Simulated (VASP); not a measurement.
# Bi2Te5 (P-3m1) in VASP: further runs

Bi2Te5 is run at these levels: PBE; tasks: single point, relaxation of cell and atoms.

Everything below comes from runs of VASP 6.6.1. Logs are shortened: lines on timing, memory, paths and dates and some standing lists are left out, and cuts for length are marked.

### Step 1. The cell of the first run

Symmetry: P-3m1, No. 164, trigonal system. Conventional cell: a = 6.483 Å, b = 6.483 Å, c = 6.830 Å, α = 90.00°, β = 90.00°, γ = 120.00°. Bi (site symmetry -3m) has 6 Te at 3.24 Å and 2 Bi at 3.42 Å within 4.3 Å. Within 4.5 Å of Bi (site symmetry -3m) lie 2 Bi at 3.42 Å and 6 Te at 3.86 Å. Within 4.1 Å of Te (site symmetry 2/m) lie 6 Te at 3.09 to 3.24 Å and 2 Bi at 3.24 Å. Within 4.3 Å of Te (site symmetry 3m) lie 6 Te at 3.09 to 4.20 Å and 3 Bi at 3.86 Å.

The cell was generated, and may not be a known phase.

### Step 2. Single point, PBE

File INCAR:

```
SYSTEM = Bi2Te5
PREC = Accurate
ENCUT = 520
EDIFF = 1E-6
ISMEAR = 0
SIGMA = 0.2
LREAL = .False.
LASPH = .True.
NELM = 100
ALGO = Normal
ISIF = 2
LWAVE = .False.
LCHARG = .False.
GGA = PE
NBANDS = 39
```

File KPOINTS:

```
Automatic mesh
0
Gamma
  3 3 2
  0 0 0
```

File POSCAR:

```
Bi2Te5
1.0
    6.4831868640      0.0000000031      0.0000000000
   -3.2415934347      5.6146045201      0.0000000000
    0.0000000000      0.0000000000      6.8304198507
Bi Te
2 5
Direct
    0.0000000000      0.0000000000      0.5000000000
    0.0000000000      0.0000000000      0.0000000000
    0.5000000000      0.0000000000      0.5000000000
    0.0000000000      0.5000000000      0.5000000000
    0.5000000000      0.5000000000      0.5000000000
    0.3333333333      0.6666666667      0.8602311129
    0.6666666667      0.3333333333      0.1397688871
```

Potentials or basis: VASP PAW PBE potentials, release 64 (Bi_d, Te).

Launch:

```
$ cat potpaw_PBE.64/Bi_d/POTCAR potpaw_PBE.64/Te/POTCAR > POTCAR
$ mpirun -np 1 vasp_std > vasp.out
```

OUTCAR:

```text
SYSTEM = Bi2Te5
   PREC = Accurate
   ENCUT = 520
   EDIFF = 1E-6
   ISMEAR = 0
   LREAL = .False.
   LASPH = .True.
   NELM = 100
   ISIF = 2
   GGA = PE

 ion  position               nearest neighbor table
   1  0.000  0.000  0.500-   5 3.24   5 3.24   4 3.24   4 3.24   3 3.24   3 3.24   2 3.42   2 3.42

   2  0.000  0.000  0.000-   1 3.42   1 3.42
   3  0.500  0.000  0.500-   6 3.09   7 3.09   4 3.24   4 3.24   5 3.24   5 3.24   1 3.24   1 3.24

   4  0.000  0.500  0.500-   6 3.09   7 3.09   3 3.24   3 3.24   1 3.24   1 3.24   5 3.24   5 3.24

   5  0.500  0.500  0.500-   6 3.09   7 3.09   1 3.24   1 3.24   3 3.24   3 3.24   4 3.24   4 3.24

   6  0.333  0.667  0.860-   3 3.09   4 3.09   5 3.09
   7  0.667  0.333  0.140-   3 3.09   4 3.09   5 3.09

  LATTYP: Found a hexagonal cell.
 ALAT       =     6.4831868640
 C/A-ratio  =     1.0535589971

  Lattice vectors:

 A1 = (   6.4831868640,   0.0000000031,   0.0000000000)
 A2 = (  -3.2415934347,   5.6146045201,   0.0000000000)
 A3 = (   0.0000000000,   0.0000000000,   6.8304198507)

Analysis of symmetry for initial positions (statically):
=====================================================================
 Subroutine PRICEL returns:
 Original cell was already a primitive cell.

 Routine SETGRP: Setting up the symmetry group for a
 hexagonal supercell.

 Subroutine GETGRP returns: Found 12 space group operations
 (whereof 12 operations were pure point group operations)
 out of a pool of 24 trial point group operations.

The static configuration has the point symmetry D_3d.

Analysis of symmetry for dynamics (positions and initial velocities):
=====================================================================
 Subroutine PRICEL returns:
 Original cell was already a primitive cell.

 Routine SETGRP: Setting up the symmetry group for a
 hexagonal supercell.

 Subroutine GETGRP returns: Found 12 space group operations
 (whereof 12 operations were pure point group operations)
 out of a pool of 24 trial point group operations.

The dynamic configuration has the point symmetry D_3d.

 Subroutine INISYM returns: Found 12 space group operations
 (whereof 12 operations are pure point group operations),
 and found     1 'primitive' translations
[... 84 lines left out ...]
   ENCUT  =  520.0 eV  38.22 Ry    6.18 a.u.  12.05 12.05 12.70*2*pi/ulx,y,z
   NELM   =    100;   NELMIN=  2; NELMDL= -5     # of ELM steps
   EDIFF  = 0.1E-05   stopping-criterion for ELM
   LREAL  =      F    real-space projection
   EDIFFG = 0.1E-04   stopping-criterion for IOM
   NSW    =      0    number of steps for IOM
   IBRION =     -1    ionic relax: 0-MD 1-quasi-New 2-CG
   NFREE  =      0    steps in history (QN), initial steepest desc. (CG)
   ISIF   =      2    stress and relaxation
   ISYM   =      2    0-nonsym 1-usesym 2-fastsym
   POTIM  = 0.5000    time-step for ionic-motion
   TEBEG  =    0.0;   TEEND  =   0.0 temperature during run
   PSTRESS=    0.0 pullay stress
   NELECT =      60.0000    total number of electrons
   NUPDOWN=      -1.0000    fix difference up-down
   EMIN   =  10.00;   EMAX   =-10.00  energy-range for DOS
   EFERMI =   0.00;   METHOD = LEGACY
   ISMEAR =     0;   SIGMA  =   0.20  broadening in eV -4-tet -1-fermi 0-gaus
   EFERMI_NEDOS =   21; number of points for ismear=-14 and -15
   IALGO  =     38    algorithm
   IMIX   =      4    mixing-type and parameters
     AMIX     =   0.40;   BMIX     =  1.00
     AMIX_MAG =   1.60;   BMIX_MAG =  1.00
  volume/ion in A,a.u.               =      35.52       239.69
  Fermi-wavevector in a.u.,A,eV,Ry     =   1.019233  1.926071 14.134225  1.038836
  Thomas-Fermi vector in A             =   2.152735
   LORBIT       =      0    0 simple, 1 ext, 2 COOP (PROOUT), +10 PAW based schemes
   GGA     = PE    functional components
   LHFCALC =     F    Hartree Fock is set to
   AEXX    =    0.0000 exact exchange contribution
   IVDW    =     0    specifies the selected vdW correction
   LEPSILON=     F    determine dielectric tensor
   LRPA    =     F    only Hartree local field effects (RPA)
 non-spin polarized calculation
 Gauss-broadening in eV      SIGMA  =   0.20
  energy-cutoff  :      520.00
  volume of cell :      248.63
 maximum number of plane-waves:      6714
   NGX = 25   NGY = 25   NGZ = 25

 number of electron      60.0000007 magnetization

 Free energy of the ion-electron system (eV)
  ---------------------------------------------------
  ext. energy  EPLUGINS =         0.00000000
  ---------------------------------------------------
  free energy    TOTEN  =       -21.29315957 eV

  energy without entropy =      -21.17275277  energy(sigma->0) =      -21.23295617

 E-fermi :   5.7146     XC(G=0):  -9.0457

 val. band max:        5.6203935136   @ k =   0.0000   0.0000   0.5000
 cond. band min:       5.7769451473   @ k =   0.3333   0.3333   0.5000
 fundamental gap:      0.1565516337
 Fermi energy:         5.7146451151

 k-point     1 :       0.0000    0.0000    0.0000
  band No.  band energies     occupation
      1     -17.3076      2.00000
      2     -17.3076      2.00000
      3     -17.2583      2.00000
      4     -17.2295      2.00000
      5     -17.2295      2.00000
      6     -17.2218      2.00000
[... 241 lines left out ...]
     38       7.1240      0.00000
     39      10.5337      0.00000

------------------------ aborting loop because EDIFF is reached ----------------------------------------

  FORCE on cell =-STRESS in cart. coord.  units (eV):
  Direction    XX          YY          ZZ          XY          YZ          ZX
  --------------------------------------------------------------------------------------
  -------------------------------------------------------------------------------------
  Total       -0.3814039     -0.3814039      0.1107738      0.0000000      0.0000000     -0.0000000
  in kB       -2.4577662     -2.4577662      0.7138262      0.0000000      0.0000000     -0.0000000
  external PRESSURE =      -1.4005687 kB  Pullay stress =       0.0000000 kB

 VOLUME and BASIS-vectors are now :
 -----------------------------------------------------------------------------
  energy-cutoff  :      520.00
  volume of cell :      248.63
      direct lattice vectors                 reciprocal lattice vectors
     6.483186864  0.000000003  0.000000000     0.154245130  0.089053467  0.000000000
    -3.241593435  5.614604520  0.000000000    -0.000000000  0.178106935  0.000000000
     0.000000000  0.000000000  6.830419851     0.000000000  0.000000000  0.146403885

 POSITION                                       TOTAL-FORCE (eV/Angst)
 -----------------------------------------------------------------------------------
      0.00000      0.00000      3.41521        -0.000000      0.000000      0.000000
      0.00000      0.00000      0.00000        -0.000000      0.000000      0.000000
      3.24159      0.00000      3.41521        -0.000000      0.000000      0.000000
     -1.62080      2.80730      3.41521        -0.000000      0.000000      0.000000
      1.62080      2.80730      3.41521        -0.000000      0.000000      0.000000
     -0.00000      3.74307      5.87574         0.000000      0.000000     -0.083285
      3.24159      1.87153      0.95468        -0.000000      0.000000      0.083285
 -----------------------------------------------------------------------------------
    total drift:                                0.000000     -0.000000     -0.000000

  FREE ENERGIE OF THE ION-ELECTRON SYSTEM (eV)
  ---------------------------------------------------
  free  energy   TOTEN  =       -21.2931595720 eV

  energy  without entropy=      -21.1727527708  energy(sigma->0) =      -21.23295617
```

OSZICAR:

```text
N       E                     dE             d eps       ncg     rms          rms(c)
DAV:   1     0.503047418921E+03    0.50305E+03   -0.25808E+04   468   0.140E+03
DAV:   2     0.308922681623E+02   -0.47216E+03   -0.45788E+03   527   0.337E+02
DAV:   3    -0.191050186470E+02   -0.49997E+02   -0.48170E+02   584   0.125E+02
DAV:   4    -0.212305686028E+02   -0.21255E+01   -0.21152E+01   511   0.285E+01
DAV:   5    -0.213384887136E+02   -0.10792E+00   -0.10791E+00   736   0.619E+00    0.144E+01
DAV:   6    -0.212929566394E+02    0.45532E-01   -0.15171E-01   504   0.241E+00    0.892E+00
DAV:   7    -0.213042974479E+02   -0.11341E-01   -0.14155E-01   541   0.174E+00    0.833E-01
DAV:   8    -0.212932332014E+02    0.11064E-01   -0.36665E-02   543   0.103E+00    0.437E-01
DAV:   9    -0.212932779029E+02   -0.44702E-04   -0.39812E-03   545   0.352E-01    0.223E-01
DAV:  10    -0.212931693352E+02    0.10857E-03   -0.10712E-03   526   0.230E-01    0.500E-02
DAV:  11    -0.212931625307E+02    0.68045E-05   -0.12020E-04   563   0.684E-02    0.238E-02
DAV:  12    -0.212931598731E+02    0.26576E-05   -0.31705E-05   532   0.381E-02    0.992E-03
DAV:  13    -0.212931595720E+02    0.30113E-06   -0.22538E-06   411   0.985E-03
   1 F= -.21293160E+02 E0= -.21232956E+02  d E =-.120407E+00
```

Run time: 80 s. Hardware: 1 thread of Intel Xeon Platinum 8259CL at 2.50GHz (Skylake/Cascade Lake), shared host; peak memory 0.35 GiB.

What came out:

| Item | Value |
| --- | --- |
| Free energy | -21.2932 eV |
| Pressure | -0.1 GPa |
| Largest force | 0.083 eV/Å |
| Band gap on the k mesh | zero (bands 30 and 31 overlap by 0.97 eV) |

Forces in eV/Å, atoms in the order of the input:
```
Bi   0.000  0.000  0.000
Bi   0.000  0.000  0.000
Te   0.000  0.000  0.000
Te   0.000  0.000  0.000
Te   0.000  0.000  0.000
Te   0.000  0.000 -0.083
Te   0.000  0.000  0.083
```

Levels at points of the mesh, in eV from the Fermi level:
| k point | band 25 | band 26 | band 27 | band 28 | band 29 | band 30 | band 31 | band 32 | band 33 | band 34 |
| --- | --- | --- | --- | --- | --- | --- | --- | --- | --- | --- |
| (0.00, 0.00, 0.00) | -2.11 | -2.11 | -1.99 | -1.06 | -1.06 | 0.63 | 0.98 | 0.98 | 1.94 | 2.49 |
| (0.00, 0.00, 0.50) | -2.24 | -1.42 | -0.15 | -0.09 | 0.49 | 0.49 | 0.63 | 0.80 | 0.80 | 1.11 |

Caveat: the k points lie up to 0.46 Å⁻¹ apart, too coarse for converged energies and pressures of a metal; spin-orbit coupling is left out, which moves the levels of the heavy elements.

### Step 3. Relaxation of cell and atoms, PBE

This run uses another cell than the first one, of 37.12 Å³/atom.

File INCAR:

```
SYSTEM = Bi2Te5
ALGO = Normal ; EDIFF = 1E-6
EDIFFG = -0.08 ; ENCUT = 600
GGA = PE ; IBRION = 2
ISIF = 3 ; ISMEAR = 0
LASPH = .TRUE. ; LCHARG = .FALSE.
LREAL = .FALSE. ; LWAVE = .FALSE.
NELM = 100 ; NSW = 36
PREC = Accurate ; SIGMA = 0.2
```

File KPOINTS:

```
k-points
0
G
  3 3 2
  0 0 0
```

File POSCAR:

```
Bi2Te5
1.0
    6.0510002700      0.0000000000      0.0000000000
   -3.0255001400      5.2403199500      0.0000000000
    0.0000000000      0.0000000000      8.1953229900
Bi Te
2 5
Direct
    0.0000000000      0.0000000000      0.5000000000
    0.0000000000      0.0000000000      0.0000000000
    0.5000000000      0.0000000000      0.5000000000
    0.0000000000      0.5000000000      0.5000000000
    0.5000000000      0.5000000000      0.5000000000
    0.3333333300      0.6666666700      0.8779008800
    0.6666666700      0.3333333300      0.1220991200
```

Potentials or basis: VASP PAW PBE potentials, release 64 (Bi_d, Te).

Launch:

```
$ cat potpaw_PBE.64/Bi_d/POTCAR potpaw_PBE.64/Te/POTCAR > POTCAR
$ mpirun -np 1 vasp_std > vasp.out
```

Run time: 18 min. Hardware: 1 thread of Intel Xeon Platinum 8259CL at 2.50GHz (Skylake/Cascade Lake), shared host; peak memory 0.46 GiB.

It converged, with:

* Free energy: -21.2948 eV
* Relaxed volume: 35.59 Å³/atom
* Relaxed cell: a = 6.470 Å, b = 6.470 Å, c = 6.871 Å, α = 90.00°, β = 90.00°, γ = 120.00°
* Space group after relaxing (to 0.1 Å): P-3m1 (No. 164)
* Energy gained by relaxing: 264.8 meV/atom
* Ionic steps: 13
* Pressure after relaxing: -0.1 GPa
* Largest force after relaxing: 0.052 eV/Å
* Band gap on the k mesh: zero (bands 30 and 31 overlap by 0.99 eV)

Forces on the atoms (eV/Å):
```
Bi   0.000  0.000  0.000
Bi   0.000  0.000  0.000
Te   0.000  0.000  0.000
Te   0.000  0.000  0.000
Te   0.000  0.000  0.000
Te   0.000  0.000 -0.052
Te   0.000  0.000  0.052
```

The path:
```csv
step,energy change (eV),largest force (eV/Å),pressure (GPa),volume (Å³)
1,0.0000,0.5234,3.12,259.87
2,-0.8373,0.9086,-3.45,286.66
3,-0.8376,0.8902,-3.14,284.72
4,-1.6204,0.7367,-2.62,265.83
5,-1.7759,0.3800,-1.67,256.96
6,-1.7825,0.2484,-1.34,254.68
7,-1.8413,0.0167,0.62,243.55
8,-1.8448,0.0586,0.22,245.55
9,-1.8486,0.1011,0.10,246.60
10,-1.8493,0.1395,0.01,247.56
11,-1.8494,0.1295,0.02,247.30
12,-1.8514,0.1030,0.00,247.93
13,-1.8538,0.0516,-0.05,249.11
```

Final structure:
```
CELL_PARAMETERS angstrom
6.47006 0.00000 0.00000
-3.23503 5.60324 0.00000
0.00000 0.00000 6.87140
ATOMIC_POSITIONS crystal
Bi 0.00000 0.00000 0.50000
Bi 0.00000 0.00000 0.00000
Te 0.50000 0.00000 0.50000
Te 0.00000 0.50000 0.50000
Te 0.50000 0.50000 0.50000
Te 0.33333 0.66667 0.85802
Te 0.66667 0.33333 0.14198
```

Levels at points of the mesh, in eV from the Fermi level:
| k point | band 27 | band 28 | band 29 | band 30 | band 31 | band 32 |
| --- | --- | --- | --- | --- | --- | --- |
| (0.00, 0.00, 0.00) | -1.99 | -1.06 | -1.06 | 0.64 | 1.01 | 1.01 |
| (0.00, 0.00, 0.50) | -0.17 | -0.11 | 0.48 | 0.48 | 0.65 | 0.78 |

Caveat: the k points lie up to 0.46 Å⁻¹ apart in the final cell, too coarse for converged energies and pressures of a metal; a cell axis changed by over 15 % at a fixed basis, so the end point is rough; spin-orbit coupling is left out, which moves the levels of the heavy elements; the relaxation stopped at a loose force limit of 0.08 eV/Å, so its end isn't a converged minimum.

The gap in the log of VASP goes by the Fermi energy; the results here count the filled bands.